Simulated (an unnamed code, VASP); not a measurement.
## Two plane-wave programs on TePb

INCAR

```
SYSTEM = TePb
PREC = Accurate
ENCUT = 500
EDIFF = 1E-6
ISMEAR = 0
SIGMA = 0.02
LREAL = .FALSE.
LASPH = .TRUE.
NELM = 120
ALGO = Normal
ISIF = 2
LWAVE = .FALSE.
LCHARG = .FALSE.
NBANDS = 17
GGA_COMPAT = .FALSE.
```

File KPOINTS:

```
regular mesh
0
G
  10 10 10
  0 0 0
```

Contents of POSCAR:

```
TePb
1.0
    0.0000000000      3.1904664676      3.1904664676
    3.1904664676      0.0000000000      3.1904664676
    3.1904664676      3.1904664676      0.0000000000
Te Pb
1 1
Direct
    0.5000000000      0.5000000000      0.5000000000
    0.0000000000      0.0000000000      0.0000000000
```

Input for the unnamed code:

```yaml
crystal:
  lattice:
    - [0.0, 3.1904664676, 3.1904664676]
    - [3.1904664676, 0.0, 3.1904664676]
    - [3.1904664676, 3.1904664676, 0.0]
  atoms:
    - { symbol: Te, position: [0.5, 0.5, 0.5] }
    - { symbol: Pb, position: [0.0, 0.0, 0.0] }
basis:
  ecutwfc: 420
kpoints:
  mp_grid: { grid: [10, 10, 10] }
  band_path:
    path:
      - [[0.0, 0.0, 0.0], [0.5, 0.0, 0.5], [0.625, 0.25, 0.625]]
      - [[0.375, 0.375, 0.75], [0.0, 0.0, 0.0], [0.5, 0.5, 0.5], [0.5, 0.25, 0.75], [0.5, 0.0, 0.5]]
    npoints: 10
hamiltonian:
  xc: lda
  pseudopotentials: { kind: paw, paw: { folder: soft_1 } }
scf:
  occupations: { method: gaussian, width: 0.02 }
  n_extra_bands: 7
output:
  forces: true
  stress: true
  eigenvalues: true
```

Alike in both runs: task single point; functional LDA; k mesh 10 × 10 × 10; occupations gaussian, width 0.02 eV; no spin polarisation.

```csv
,VASP,unnamed code
version,VASP 6.6.1,unnamed code
potentials or method,"VASP PAW LDA potentials, release 64 (Te, Pb_d), cutoff 500 eV","scalar-relativistic, plane waves, PAW"
valence electrons in the cell,20,30
```

|  | VASP | unnamed code | unnamed code less VASP |
| --- | --- | --- | --- |
| gap on the k mesh at the Fermi level (eV) | 0.55 | 0.58 | +0.022 |
| least direct gap on the mesh (eV) | 0.55 | 0.58 | +0.022 |
| pressure (GPa) | 0.1 | 0.0 | -0.07 |

LDA's correlation is that of Perdew and Zunger in VASP and of Perdew and Wang (1992) in the unnamed code. VASP's potentials hold 20 valence electrons a cell and the unnamed code's 30, so a difference there can come from the potentials and not from the codes.

Neither program's run includes spin-orbit coupling.

How long it took:

- unnamed code: 3.6 s of wall time on 2 threads of an Arm Neoverse V1, started by `dft run input.yaml --threads 2 --pin off --max-ram 5120MiB --backend cpu --events-out ev --progress --plain --runs-dir out`.

Each run was timed once on a shared host, so it is rough. A run may also have computed things that aren't shown. The unnamed code was a development build. These times show the scale of the cost.
